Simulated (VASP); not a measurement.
Write the native input for VASP 6.6.1 that does the following.

```yaml
Task: single point
Functional: r2SCAN
Potentials_or_basis: VASP PAW PBE potentials, release 64 (Ni, Ge_d)
Cutoff: 660 eV
k_mesh: 14 × 14 × 14
Occupations: gaussian, width 0.1 eV
Spin: no spin polarisation
Dipole_correction: no
Further_INCAR_settings: ALGO = Normal; EDIFF = 1e-06; NBANDS = 19
```

NiGe:

```xyz
2
Lattice="0.0000 2.6211 2.6211 2.6211 0.0000 2.6211 2.6211 2.6211 0.0000" Properties=species:S:1:pos:R:3 pbc="T T T"
Ni    0.0000    0.0000    0.0000
Ge    1.3105    1.3105    1.3105
```

These files were run (other wordings do the same):

POSCAR

```
NiGe
1.0
    0.0000000000      2.6210653999      2.6210653999
    2.6210653999      0.0000000000      2.6210653999
    2.6210653999      2.6210653999      0.0000000000
Ni Ge
1 1
Direct
    0.0000000000      0.0000000000      0.0000000000
    0.2500000000      0.2500000000      0.2500000000
```

INCAR.step1

```
PREC = Accurate
ENCUT = 660
ISMEAR = 0
SIGMA = 0.1
LREAL = F
LASPH = T
NELM = 120
NBANDS = 19
GGA = PE
ALGO = Normal
EDIFF = 1E-5
LWAVE = T
LCHARG = F
GGA_COMPAT = F
```

INCAR.step2

```
PREC = Accurate
ENCUT = 660
EDIFF = 1E-6
ISMEAR = 0
SIGMA = 0.1
LREAL = F
LASPH = T
NELM = 120
ALGO = Normal
ISIF = 2
LWAVE = F
LCHARG = T
METAGGA = R2SCAN
LMIXTAU = T
LELF = T
LVHAR = T
NBANDS = 19
ISTART = 1
GGA_COMPAT = F
```

KPOINTS

```
regular mesh
0
Gamma
  14 14 14
```

Potentials or basis: VASP PAW PBE potentials, release 64 (Ni, Ge_d).

Launch:

```bash
$ cat potpaw_PBE.64/Ni/POTCAR potpaw_PBE.64/Ge_d/POTCAR > POTCAR
$ cp INCAR.step1 INCAR
$ mpirun -np 1 vasp_std > vasp.out
$ cp INCAR.step2 INCAR
$ mpirun -np 1 vasp_std > vasp.out
```

Results of the run:

```yaml
Pressure: 1.1 GPa
Band_gap_on_the_k_mesh: zero (bands 12 and 13 overlap by 6.31 eV)
```

Caveat: the PAW data sets were made with another functional, which shifts forces and pressure a little.

Wall time 5.3 min on 1 thread of Intel(R) Xeon(R) Processor (Emerald Rapids), with other jobs on the host, peak memory 0.26 GiB.
